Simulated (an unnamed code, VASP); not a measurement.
## SnTe: VASP beside the unnamed code

Contents of INCAR:

```
PREC = Accurate ; ENCUT = 520
EDIFF = 1E-7 ; ISMEAR = 0
SIGMA = 0.15 ; LREAL = F
LASPH = T ; NELM = 80
ALGO = Normal ; ISIF = 2
LWAVE = F ; LCHARG = F
GGA = CA ; NBANDS = 17
```

The input KPOINTS:

```
regular mesh
0
Gamma
  12 12 12
```

Contents of POSCAR:

```
SnTe
1.0
    3.7582737500      0.0000000000      0.0000000000
    0.0000000000      3.9047000000      0.0000000000
    0.0000000000      0.0000000000      3.9047000000
Sn Te
1 1
Direct
    0.0000000000      0.0000000000      0.0000000000
    0.5000000000      0.5000000000      0.5000000000
```

Input for the unnamed code:

```yaml
crystal:
  lattice:
    - [3.75827375, 0.0, 0.0]
    - [0.0, 3.9047, 0.0]
    - [0.0, 0.0, 3.9047]
  atoms:
    - { symbol: Sn, position: [0.0, 0.0, 0.0] }
    - { symbol: Te, position: [0.5, 0.5, 0.5] }
basis:
  ecutwfc: 420
kpoints:
  mp_grid: { grid: [12, 12, 12] }
hamiltonian:
  xc: lda
scf:
  occupations: { method: gaussian, width: 0.15 }
output:
  forces: true
  stress: true
  eigenvalues: true
```

Change from the starting cell: strain -0.0375 x Voigt [1, 0, 0, 0, 0, 0], atoms carried along.

Alike in both runs: task single point; functional LDA; k mesh 12 × 12 × 12; occupations gaussian, width 0.15 eV; no spin polarisation.

|  | VASP | unnamed code |
| --- | --- | --- |
| version | VASP 6.6.1 | unnamed code |
| potentials or method | VASP PAW LDA potentials, release 64 (Sn_d, Te) | scalar-relativistic, plane waves, PAW |
| plane-wave cutoff (eV) | 520 | 420 |
| valence electrons in the cell | 20 | 30 |

|  | VASP | unnamed code | unnamed code less VASP |
| --- | --- | --- | --- |
| gap on the k mesh at the Fermi level (eV) | none | none | - |
| pressure (GPa) | -2.7 | -2.7 | -0.02 |
| traceless stress, the component that is largest in VASP (GPa) | 0.61 | 0.61 | 0.000 |

LDA's correlation is that of Perdew and Zunger in VASP and of Perdew and Wang (1992) in the unnamed code. A gap of «none» marks a metal or a gap that the smearing closes. VASP's potentials hold 20 valence electrons a cell and the unnamed code's 30, so a difference there can come from the potentials and not from the codes.

Spin-orbit coupling is off throughout.
